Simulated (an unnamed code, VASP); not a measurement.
Ru: VASP beside the unnamed code

```
CELL_PARAMETERS angstrom
2.69744 0.00000 0.00000
-1.34872 2.33605 0.00000
0.00000 0.00000 4.36985
ATOMIC_POSITIONS crystal
Ru 0.31333 0.65667 0.23500
Ru 0.68667 0.34333 0.76500
```

Alike in both runs: task electric field gradients; functional r2SCAN; k mesh 13 × 13 × 7; occupations gaussian, width 0.01 eV; no spin polarisation.

|  | VASP | unnamed code |
| --- | --- | --- |
| version | VASP 6.6.1 | unnamed code |
| potentials or method | VASP PAW PBE potentials, release 64 (Ru_pv) | PAW with the unnamed code's default frozen-core files, scalar-relativistic |
| plane-wave cutoff (eV) | 440 | 500 |
| valence electrons in the cell | 28 | 32 |

|  | VASP | unnamed code | unnamed code less VASP |
| --- | --- | --- | --- |
| gap on the k mesh at the Fermi level (eV) | none | none | - |
| pressure (GPa) | -2.1 | -3.4 | -1.26 |
| traceless stress, the component that is largest in VASP (GPa) | -6.07 | -6.15 | -0.076 |
| rms of the force components (eV/Å) | 0.799 | 0.766 | -0.0329 |

VASP's potentials were made for PBE, not for r2SCAN. Atom by atom the forces differ by 0.035 eV/Å (rms over components). A gap of «none» marks a metal or a gap that the smearing closes. VASP's potentials hold 28 valence electrons a cell and the unnamed code's 32, so a difference there can come from the potentials and not from the codes.

Time and hardware:

- unnamed code: 16 s of wall time on 1 thread of an Intel Xeon Platinum 8488C (Sapphire Rapids), started by `dft run input.yaml --threads 1 --pin off --max-ram 2048MiB --backend cpu --events-out ev --progress --plain --runs-dir out`.

Each run was timed once on a shared host, so it is rough. A time includes anything else that the run computed. The unnamed code was a development build.
